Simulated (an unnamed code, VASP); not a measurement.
**TiH: VASP beside the unnamed code**

Contents of INCAR:

```
SYSTEM = TiH
PREC = Accurate ; ENCUT = 520
EDIFF = 1E-6 ; ISMEAR = 0
SIGMA = 0.15 ; LREAL = .FALSE.
LASPH = .TRUE. ; NELM = 100
ALGO = Normal ; ISIF = 2
LWAVE = .FALSE. ; LCHARG = .TRUE.
GGA = CA ; LELF = .TRUE.
LVHAR = .TRUE. ; NBANDS = 14
```

File KPOINTS:

```
regular mesh
0
G
  18 18 18
  0 0 0
```

Contents of POSCAR:

```
TiH
1.0
    0.0000000000      2.0516219871      2.0516219871
    2.1952355262      0.0000000000      2.0516219871
    2.1952355262      2.0516219871      0.0000000000
Ti H
1 1
Direct
   -0.0003818299      0.0003818299      0.0003818299
    0.5181319952      0.4818680048      0.4818680048
```

Input for the unnamed code:

```yaml
crystal:
  lattice:
    - [0.0, 2.0516219871, 2.0516219871]
    - [2.1952355262, 0.0, 2.0516219871]
    - [2.1952355262, 2.0516219871, 0.0]
  atoms:
    - { symbol: Ti, position: [-0.0003818299, 0.0003818299, 0.0003818299] }
    - { symbol: H, position: [0.5181319952, 0.4818680048, 0.4818680048] }
basis:
  ecutwfc: 520.0
kpoints:
  mp_grid: { grid: [18, 18, 18] }
hamiltonian:
  xc: lda
scf:
  occupations: { method: gaussian, width: 0.15 }
output:
  forces: true
  stress: true
  eigenvalues: true
```

Change from the starting cell: mode 4 frozen in at -0.074 Å, normal strain along x +0.0700.

Alike in both runs: task single point; functional LDA; k mesh 18 × 18 × 18; occupations gaussian, width 0.15 eV; no spin polarisation.

|  | VASP | unnamed code |
| --- | --- | --- |
| version | VASP 6.6.1 | unnamed code |
| potentials or method | VASP PAW LDA potentials, release 64 (Ti_sv, H) | scalar-relativistic, plane waves, PAW |
| plane-wave cutoff (eV) | 520 | 520 |
| valence electrons in the cell | 13 | 13 |

The unnamed code gave:

* gap on the k mesh at the Fermi level (eV): none
* pressure (GPa): -9.4
* traceless stress, the component that is largest in VASP (GPa): 1.10
* rms of the force components (eV/Å): 0.031

Q: Which values does VASP return?

A: gap on the k mesh at the Fermi level (eV): none; pressure (GPa): -9.3; traceless stress, the component that is largest in VASP (GPa): 1.09; rms of the force components (eV/Å): 0.032.

LDA's correlation is that of Perdew and Zunger in VASP and of Perdew and Wang (1992) in the unnamed code. Atom by atom the forces differ by 0.001 eV/Å (rms over components). A gap of «none» marks a metal or a gap that the smearing closes.

Run times:

|  | VASP | unnamed code |
| --- | --- | --- |
| wall time | not given | 4.4 s |
| run on | 1 core | 1 thread |
| processor | Intel Xeon 6975P-C (Granite Rapids) | AMD EPYC 9R45 (Zen 5) |
| launch command | `mpirun -np 1 vasp_std > vasp.out` | `dft run input.yaml --threads 1 --pin off --max-ram 2048MiB --backend cpu --events-out ev --progress --plain --runs-dir out` |

Each run was timed once on a host shared with other jobs, which can slow it. A time includes anything else that the run computed. The unnamed code was a development build.
